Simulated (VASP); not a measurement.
Here is a VASP 6.6.1 calculation.

The input INCAR:

```
SYSTEM = Cr
  PREC = Accurate
  ENCUT = 520
  EDIFF = 1E-6
  ISMEAR = -1
  SIGMA = 0.1
  LREAL = .False.
  LASPH = .True.
  NELM = 100
  ALGO = Normal
  ISIF = 2
  LWAVE = .False.
  LCHARG = .False.
  GGA = PS
  NBANDS = 25
```

File KPOINTS:

```
Automatic mesh
0
Gamma
  10 10 16
  0 0 0
```

The input POSCAR:

```
Cr
1.0
    4.1283973934      0.0000000000      0.0000000000
   -2.0641986967      3.5752970196      0.0000000000
    0.0000000000      0.0000000000      2.2284444285
Cr
3
Direct
    0.0000000000      1.0000000000      0.0000000000
    0.3333333333      0.6666666667      0.5000000000
    0.6666666667      0.3333333333      0.5000000000
```

Potentials or basis: VASP PAW PBE potentials, release 64 (Cr_pv).

Run with:

```console
$ cat potpaw_PBE.64/Cr_pv/POTCAR > POTCAR
$ mpirun -np 1 vasp_std > vasp.out
```

Question: Predict the band gap on the k mesh.

Answer: Zero (bands 18 and 19 overlap by 0.95 eV).

Question: What does it give for the pressure?

Answer: 11.2 GPa.

Stress tensor (GPa, compression positive):
```
10.60  0.00  0.00
 0.00 10.60  0.00
 0.00  0.00 12.34
```

Caveat: the cell stands under pressure; the PAW data sets were made with another functional, which shifts forces and pressure a little; the run has no spin polarisation. Spin polarisation is off, so any magnetic state and its effect on volume and gap are missing.

Run time: the PBEsol single point behind this (3 atoms in its input) took 51 s (wall time) on one MPI rank of AMD EPYC 9R45 (Zen 5). The host was shared with other jobs.
